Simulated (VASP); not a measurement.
**SrTiO3: single point with PBEsol**

Crystal: SrTiO3.

```
Sr O Ti
1.0
     3.89142    0.00000    0.00000
     0.00000    3.89142    0.00000
     0.00000    0.00000    3.89142
Sr O Ti
1 3 1
Direct
  0.00000 0.00000 0.00000
  0.50000 0.50000 0.00000
  0.00000 0.50000 0.50000
  0.50000 0.00000 0.50000
  0.50000 0.50000 0.50000
```

```
Program             : VASP 6.6.1
Task                : single point
Functional          : PBEsol
Potentials or basis : VASP PAW PBE potentials, release 64 (Sr_sv, O, Ti_sv)
Cutoff              : 600 eV
k mesh              : 8 × 8 × 8
Occupations         : gaussian, width 0.02 eV
Spin                : no spin polarisation
```

| Quantity | Value |
| --- | --- |
| Pressure | 0.5 GPa |
| Band gap on the k mesh | 1.82 eV (least direct gap 2.17 eV) |

Levels at points of the mesh, in eV from the valence-band top:
| k point | band 18 | band 19 | band 20 | band 21 | band 22 | band 23 |
| --- | --- | --- | --- | --- | --- | --- |
| (0.00, 0.00, 0.00) | -0.35 | -0.35 | -0.35 | 1.82 | 1.82 | 1.82 |
| (0.50, 0.00, 0.00) | -2.07 | -0.74 | -0.74 | 2.00 | 3.83 | 3.83 |
| (0.50, 0.50, 0.00) | -1.60 | -1.60 | -0.10 | 3.84 | 3.84 | 4.29 |
| (0.50, 0.50, 0.50) | 0.00 | 0.00 | 0.00 | 4.53 | 4.53 | 4.53 |

Wall time 59 s on 1 thread of Intel Xeon 8481C (shared host), peak memory 0.22 GiB.

Caveat: the PAW data sets were made with another functional, which shifts forces and pressure a little. A k mesh can miss the band edges.
